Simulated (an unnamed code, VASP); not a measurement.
**Ti in VASP and in the unnamed code**

```
Ti
1.0
     4.58963    0.00000    0.00000
    -2.29482    3.97474    0.00000
     0.00000    0.00000    2.82959
Ti
3
Direct
  0.00000 0.00000 0.00000
  0.33333 0.66667 0.50000
  0.66667 0.33333 0.50000
```

Alike in both runs: functional PBE; k mesh 12 × 12 × 14; occupations fermi-dirac, width 0.15 eV; no spin polarisation.

The unnamed code relaxed the structure, and its values are those at the end. VASP's run is a single point on that final structure, the one shown.

|  | VASP | unnamed code |
| --- | --- | --- |
| version | VASP 6.6.1 | unnamed code |
| potentials or method | VASP PAW PBE potentials, release 64 (Ti_sv) | scalar-relativistic, plane waves, PAW |
| plane-wave cutoff (eV) | 520 | 420 |
| valence electrons in the cell | 36 | 36 |

The unnamed code gave:

```
gap on the k mesh at the Fermi level (eV) : none
pressure (GPa)                            : 0.0
```

Task: What did VASP give for the same quantities?

Result: gap on the k mesh at the Fermi level (eV): none; pressure (GPa): -0.3.

A gap of «none» marks a metal or a gap that the smearing closes. The functional is the same, so the differences come from potentials, cutoffs and numerics.

Run times:

|  | VASP | unnamed code |
| --- | --- | --- |
| wall time | not given | 28 s |
| run on | 1 core | 1 thread |
| processor | Intel Xeon 8259CL | Intel Xeon 6975P-C (Granite Rapids) |
| launch command | `mpirun -np 1 vasp_std > vasp.out` | `dft run input.yaml --threads 1 --pin off --max-ram 3072MiB --backend cpu --events-out ev --progress --plain --runs-dir out` |

Each run was timed once on a host shared with other jobs, which can slow it. The unnamed code's time covers its whole relaxation, of 5 steps. The unnamed code was a development build. These times show the scale of the cost.
